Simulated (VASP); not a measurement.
# SnSe (Pnma) in VASP: notebook, part 2 of 2

VASP 6.6.1. The steps go on from the part before.

## (3) Single point, r2SCAN (epitaxial xy strain -3.0%)

POSCAR

```
SnSe
1.0
   11.3870801901      0.0000000000      0.0000000000
    0.0000000000      4.0055896119      0.0000000000
    0.0000000000      0.0000000000      4.8987547927
Sn Se
4 4
Direct
    0.6156245911      0.7500000000      0.3622829678
    0.8843754089      0.2500000000      0.8622829678
    0.3843754089      0.2500000000      0.6377170322
    0.1156245911      0.7500000000      0.1377170322
    0.1471301869      0.2500000000      0.5119361090
    0.6471301869      0.2500000000      0.9880638910
    0.3528698131      0.7500000000      0.0119361090
    0.8528698131      0.7500000000      0.4880638910
```

INCAR.step1

```
PREC = Accurate
ENCUT = 520
ISMEAR = 0
SIGMA = 0.01
LREAL = False
LASPH = True
NELM = 80
NBANDS = 50
GGA = PE
ALGO = Normal
EDIFF = 1E-4
LWAVE = True
LCHARG = False
```

INCAR.step2

```
PREC = Accurate
ENCUT = 520
EDIFF = 1E-6
ISMEAR = 0
SIGMA = 0.01
LREAL = False
LASPH = True
NELM = 80
ALGO = Normal
ISIF = 2
LWAVE = False
LCHARG = True
METAGGA = R2SCAN
LMIXTAU = True
LELF = True
LVHAR = True
NBANDS = 50
ISTART = 1
```

KPOINTS

```
regular mesh
0
Gamma
  2 6 6
```

Potentials or basis: VASP PAW PBE potentials, release 64 (Sn_d, Se).

Run with:

```sh
$ cat potpaw_PBE.64/Sn_d/POTCAR potpaw_PBE.64/Se/POTCAR > POTCAR
$ cp INCAR.step1 INCAR
$ mpirun -np 1 vasp_std > vasp.out
$ cp INCAR.step2 INCAR
$ mpirun -np 1 vasp_std > vasp.out
```

OUTCAR:

```text
PREC = Accurate
   ENCUT = 520
   EDIFF = 1E-6
   ISMEAR = 0
   LREAL = False
   LASPH = True
   NELM = 80
   ISIF = 2
   METAGGA = R2SCAN
   ISTART = 1

 ion  position               nearest neighbor table
   1  0.616  0.750  0.362-   6 2.74   6 2.74   8 2.77   3 3.57   3 3.57
   2  0.884  0.250  0.862-   8 2.74   8 2.74   6 2.77   4 3.57   4 3.57
   3  0.384  0.250  0.638-   7 2.74   7 2.74   5 2.77   1 3.57   1 3.57
   4  0.116  0.750  0.138-   5 2.74   5 2.74   7 2.77   2 3.57   2 3.57
   5  0.147  0.250  0.512-   4 2.74   4 2.74   3 2.77
   6  0.647  0.250  0.988-   1 2.74   1 2.74   2 2.77
   7  0.353  0.750  0.012-   3 2.74   3 2.74   4 2.77
   8  0.853  0.750  0.488-   2 2.74   2 2.74   1 2.77

  LATTYP: Found a simple orthorhombic cell.
 ALAT       =     4.0055896119
 B/A-ratio  =     1.2229797027
 C/A-ratio  =     2.8427975138

  Lattice vectors:

 A1 = (   0.0000000000,   4.0055896119,   0.0000000000)
 A2 = (   0.0000000000,   0.0000000000,   4.8987547927)
 A3 = (  11.3870801901,   0.0000000000,   0.0000000000)

Analysis of symmetry for initial positions (statically):
=====================================================================
 Subroutine PRICEL returns:
 Original cell was already a primitive cell.

 Routine SETGRP: Setting up the symmetry group for a
 simple orthorhombic supercell.

 Subroutine GETGRP returns: Found  8 space group operations
 (whereof  2 operations were pure point group operations)
 out of a pool of  8 trial point group operations.

The static configuration has the point symmetry S_2 .
 The point group associated with its full space group is D_2h.

Analysis of symmetry for dynamics (positions and initial velocities):
=====================================================================
 Subroutine PRICEL returns:
[... 145 lines left out ...]
  Thomas-Fermi vector in A             =   2.299035
   LORBIT       =      0    0 simple, 1 ext, 2 COOP (PROOUT), +10 PAW based schemes
   METAGGA = R2SCAN    functional components
   LHFCALC =     F    Hartree Fock is set to
   AEXX    =    0.0000 exact exchange contribution
   IVDW    =     0    specifies the selected vdW correction
   LEPSILON=     F    determine dielectric tensor
   LRPA    =     F    only Hartree local field effects (RPA)
 non-spin polarized calculation
 Gauss-broadening in eV      SIGMA  =   0.01
  energy-cutoff  :      520.00
  volume of cell :      223.44
 maximum number of plane-waves:      6050
 NGX is ok and might be reduce to    90

 number of electron      80.0000018 magnetization

 Free energy of the ion-electron system (eV)
  ---------------------------------------------------
  ext. energy  EPLUGINS =         0.00000000
  ---------------------------------------------------
  free energy    TOTEN  =      -159.77790041 eV

  energy without entropy =     -159.77790041  energy(sigma->0) =     -159.77790041

 E-fermi :   4.8462     XC(G=0):  -9.9981

 val. band max:        4.7604051014   @ k =   0.0000   0.0000   0.3333
 cond. band min:       5.6702536472   @ k =   0.0000   0.3333   0.0000
 fundamental gap:      0.9098485458
 Fermi energy:         4.8462419767

 k-point     1 :       0.0000    0.0000    0.0000
  band No.  band energies     occupation
      1     -17.1737      2.00000
      2     -17.1583      2.00000
      3     -17.1542      2.00000
      4     -17.1435      2.00000
      5     -17.1374      2.00000
      6     -17.1341      2.00000
[... 1261 lines left out ...]
     49      10.3517      0.00000
     50      10.3517      0.00000

 [... further k-points ...]

------------------------ aborting loop because EDIFF is reached ----------------------------------------

  FORCE on cell =-STRESS in cart. coord.  units (eV):
  Direction    XX          YY          ZZ          XY          YZ          ZX
  --------------------------------------------------------------------------------------
  -------------------------------------------------------------------------------------
  Total        1.5817002      2.0252317      0.0532072      0.0000000      0.0000000      0.0000000
  in kB       11.3414926     14.5218107      0.3815192      0.0000000      0.0000000      0.0000000
  external PRESSURE =       8.7482741 kB  Pullay stress =       0.0000000 kB

 VOLUME and BASIS-vectors are now :
 -----------------------------------------------------------------------------
  energy-cutoff  :      520.00
  volume of cell :      223.44
      direct lattice vectors                 reciprocal lattice vectors
    11.387080190  0.000000000  0.000000000     0.087818825  0.000000000  0.000000000
     0.000000000  4.005589612  0.000000000     0.000000000  0.249651137  0.000000000
     0.000000000  0.000000000  4.898754793     0.000000000  0.000000000  0.204133508

 POSITION                                       TOTAL-FORCE (eV/Angst)
 -----------------------------------------------------------------------------------
      7.01017      3.00419      1.77474        -0.016693     -0.000000      0.009918
     10.07045      1.00140      4.22411         0.016693      0.000000      0.009918
      4.37691      1.00140      3.12402         0.016693      0.000000     -0.009918
      1.31663      3.00419      0.67464        -0.016693     -0.000000     -0.009918
      1.67538      1.00140      2.50785        -0.002687      0.000000      0.010039
      7.36892      1.00140      4.84028        -0.002687      0.000000     -0.010039
      4.01816      3.00419      0.05847         0.002687      0.000000      0.010039
      9.71170      3.00419      2.39091         0.002687      0.000000     -0.010039
 -----------------------------------------------------------------------------------
    total drift:                                0.000000     -0.000000      0.000000

  FREE ENERGIE OF THE ION-ELECTRON SYSTEM (eV)
  ---------------------------------------------------
  free  energy   TOTEN  =      -159.7779004050 eV

  energy  without entropy=     -159.7779004050  energy(sigma->0) =     -159.77790041
```

It took 32 min on 1 thread of AMD EPYC (Zen 3), shared host; peak memory 0.48 GiB.

What came out:

- Free energy: -159.7779 eV
- Pressure: 0.9 GPa
- Largest force: 0.019 eV/Å
- Band gap on the k mesh: 0.91 eV (least direct gap 1.40 eV)

Forces on the atoms (eV/Å):
```
Sn  -0.017  0.000  0.010
Sn   0.017  0.000  0.010
Sn   0.017  0.000 -0.010
Sn  -0.017  0.000 -0.010
Se  -0.003  0.000  0.010
Se  -0.003  0.000 -0.010
Se   0.003  0.000  0.010
Se   0.003  0.000 -0.010
```

Stress tensor (GPa, compression positive):
```
1.13 0.00 0.00
0.00 1.45 0.00
0.00 0.00 0.04
```

Caveat: the cell differs from its parent crystal (epitaxial xy strain -3.0%); the PAW data sets were made with another functional, which shifts forces and pressure a little; spin-orbit coupling is left out, which moves the levels of the heavy elements. A k mesh can miss the band edges.
